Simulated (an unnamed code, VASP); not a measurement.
## GaH in VASP and in the unnamed code

```
CELL_PARAMETERS angstrom
2.89819 0.00000 0.00000
-1.44909 2.50991 0.00000
0.00000 0.00000 3.47175
ATOMIC_POSITIONS crystal
Ga 0.00000 0.00000 0.00000
H 0.00000 0.00000 0.50000
```

Alike in both runs: task relaxation of cell and atoms; functional PBE; k mesh 6 × 6 × 4; occupations gaussian, width 0.15 eV; no spin polarisation.

```csv
,VASP,unnamed code
version,VASP 6.6.1,unnamed code
potentials or method,"VASP PAW PBE potentials, release 64 (Ga_d, H)","scalar-relativistic, plane waves, PAW"
plane-wave cutoff (eV),600,420
valence electrons in the cell,14,14
```

The unnamed code gave:

```
gap on the k mesh at the Fermi level, each at its own relaxed structure (eV)  : none
relaxed volume (Å³/atom)                                                      : 11.84
relaxed length of the cell vector where the two differ most in proportion (Å) : 3.469
```

Task: Which values does VASP return?

Result: gap on the k mesh at the Fermi level, each at its own relaxed structure (eV): none; relaxed volume (Å³/atom): 11.80; relaxed length of the cell vector where the two differ most in proportion (Å): 3.464.

A gap of «none» marks a metal or a gap that the smearing closes.

The k mesh is coarse, so the values compare programs but aren't converged.

Time and hardware:

- unnamed code: 2.6 s of wall time on 1 thread of an Arm Neoverse V1, started by `dft run input.yaml --threads 1 --pin off --max-ram 2560MiB --backend cpu --events-out ev --progress --plain --runs-dir out`.

Each run was timed once on a host shared with other jobs, which can slow it. The unnamed code's time covers its whole relaxation, of 4 steps. The unnamed code was a development build.
